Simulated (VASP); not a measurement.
Here is a VASP 6.6.1 calculation.

The input POSCAR:

```
GaP
1.0
    0.0068131250      2.7252500000      2.7252500000
    2.7252500000      0.0068131250      2.7252500000
    2.7320631250      2.7320631250      0.0000000000
Ga P
1 1
Direct
    0.0000000000      0.0000000000      0.0000000000
    0.7500000000      0.7500000000      0.7500000000
```

File INCAR.step1:

```
SYSTEM = GaP
PREC = Accurate ; ENCUT = 520
ISMEAR = 0 ; SIGMA = 0.05
LREAL = .FALSE. ; LASPH = .TRUE.
NELM = 100 ; NBANDS = 16
GGA = PE ; ALGO = Normal
EDIFF = 1E-4 ; LWAVE = .TRUE.
LCHARG = .FALSE.
```

File INCAR.step2:

```
SYSTEM = GaP
PREC = Accurate ; ENCUT = 520
EDIFF = 1E-6 ; ISMEAR = 0
SIGMA = 0.05 ; LREAL = .FALSE.
LASPH = .TRUE. ; NELM = 100
ALGO = Normal ; ISIF = 2
LWAVE = .FALSE. ; LCHARG = .FALSE.
METAGGA = R2SCAN ; LMIXTAU = .TRUE.
NBANDS = 16 ; ISTART = 1
```

The input KPOINTS:

```
regular mesh
0
G
  8 8 8
  0 0 0
```

Potentials or basis: VASP PAW PBE potentials, release 64 (Ga_d, P).

Run with:

```console
$ cat potpaw_PBE.64/Ga_d/POTCAR potpaw_PBE.64/P/POTCAR > POTCAR
$ cp INCAR.step1 INCAR
$ mpirun -np 1 vasp_std > vasp.out
$ cp INCAR.step2 INCAR
$ mpirun -np 1 vasp_std > vasp.out
```

**Question.** What does it give for the largest force?

**Answer.** 0.037 eV/Å.

**Question.** What does it give for the band gap on the k mesh?

**Answer.** 1.89 eV (least direct gap 2.33 eV).

**Question.** What does it give for the pressure?

**Answer.** 0.0 GPa.

Forces on the atoms (eV/Å):
```
Ga   0.000  0.000 -0.037
P    0.000  0.000  0.037
```

Caveat: the cell differs from its parent crystal (strain +0.0050 x Voigt [0, 0, 0, 0, 0, 1]); the PAW data sets were made with another functional, which shifts forces and pressure a little. A k mesh can miss the band edges.

Run time: the r2SCAN single point behind this (2 atoms in its input) needed 2.2 min on one MPI rank of Intel Xeon 6975P-C (Granite Rapids). The host was shared with other jobs.
